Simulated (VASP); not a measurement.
Write the native input for VASP 6.6.1 that does the following.

| Item | Value |
| --- | --- |
| Task | single point |
| Functional | PBE |
| Potentials or basis | VASP PAW PBE potentials, release 64 (Ca_sv, F) |
| Cutoff | 520 eV |
| k mesh | 2 × 2 × 2 |
| Occupations | fermi-dirac, width 0.3 eV |
| Spin | no spin polarisation |
| Dipole correction | no |
| Further INCAR settings | ALGO = Normal; EDIFF = 1e-06; NBANDS = 60 |

The structure of CaF2 lies in POSCAR:

```
CaF2
1.0
    5.2812000000      0.0000000000      0.0000000000
    0.0000000000      5.2812000000      0.0000000000
    0.0000000000      0.0000000000      5.2812000000
Ca F
4 8
Direct
    0.0567105961      0.0831818526     -0.0590206771
    0.5400477164      0.4996591684     -0.0054911762
    0.5962281300      0.0587745209      0.4336703779
    0.0474324017      0.4978413997      0.5113989245
    0.3718094372      0.2763576460      0.2808831326
    0.6207490722      0.7424827691      0.5999394077
    0.6215632811      0.9852116943     -0.0336665909
    0.3341286071      0.2510603651      0.7521775354
    0.7244376278      0.3819397107      0.7139854579
    0.1939900023      0.8557335454      0.2939294100
    0.1616299326      0.7346247065      0.8529690222
    0.8696129667      0.3790994471      0.2117889874
```

These files were run (other wordings do the same):

INCAR

```
SYSTEM = CaF2
PREC = Accurate ; ENCUT = 520
EDIFF = 1E-6 ; ISMEAR = -1
SIGMA = 0.3 ; LREAL = .False.
LASPH = .True. ; NELM = 120
ALGO = Normal ; ISIF = 2
LWAVE = .False. ; LCHARG = .False.
GGA = PE ; NBANDS = 60
GGA_COMPAT = .False.
```

KPOINTS

```
Automatic mesh
0
Gamma
  2 2 2
  0 0 0
```

Potentials or basis: VASP PAW PBE potentials, release 64 (Ca_sv, F).

Run with:

```bash
$ cat potpaw_PBE.64/Ca_sv/POTCAR potpaw_PBE.64/F/POTCAR > POTCAR
$ mpirun -np 1 vasp_std > vasp.out
```

It gave:

```json
{
  "Pressure": "27.6 GPa",
  "Largest force": "6.564 eV/Å",
  "Band gap on the k mesh": "5.16 eV (least direct gap 5.23 eV)"
}
```

Caveat: the k points lie up to 0.59 Å⁻¹ apart; so wide a smearing shifts energies and pressures; forces of over 1 eV/Å act on the atoms, so gaps and moduli don't describe the material at rest.

Run time: 2.3 min on 1 thread of Intel Xeon 8259CL, on a shared host, peak memory 0.25 GiB.
